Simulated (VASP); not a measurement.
A run of VASP 6.6.1 is set up as follows.

INCAR

```
SYSTEM = CoSi2
  PREC = Accurate
  ENCUT = 520
  EDIFF = 1E-7
  ISMEAR = 0
  SIGMA = 0.1
  LREAL = .False.
  LASPH = .True.
  NELM = 100
  ALGO = Normal
  ISIF = 2
  LWAVE = .False.
  LCHARG = .True.
  GGA = PS
  LELF = .True.
  LVHAR = .True.
  NBANDS = 16
```

The input KPOINTS:

```
Automatic mesh
0
Gamma
  14 14 14
  0 0 0
```

Contents of POSCAR:

```
CoSi2
1.0
    0.0000000000      2.6020142709      2.6020142709
    2.6020142709      0.0000000000      2.6020142709
    2.6020142709      2.6020142709      0.0000000000
Co Si
1 2
Direct
    0.0000000000      0.0000000000      0.0000000000
    0.2500000000      0.2500000000      0.2500000000
    0.7500000000      0.7500000000      0.7500000000
```

Potentials or basis: VASP PAW PBE potentials, release 64 (Co, Si).

Command:

```console
$ cat potpaw_PBE.64/Co/POTCAR potpaw_PBE.64/Si/POTCAR > POTCAR
$ mpirun -np 1 vasp_std > vasp.out
```

Task: Estimate the band gap on the k mesh.

Result: Zero (an odd number of electrons rules out a gap without spin polarisation).

Task: Predict the pressure.

Result: 14.0 GPa.

Caveat: the cell stands under pressure; the PAW data sets were made with another functional, which shifts forces and pressure a little; the run has no spin polarisation. Spin polarisation is off, so any magnetic state and its effect on volume and gap are missing.

The PBEsol single point behind this (3 atoms in its input) took 94 s on one MPI rank of AMD EPYC 7R13. The host was shared, so the time is rough.
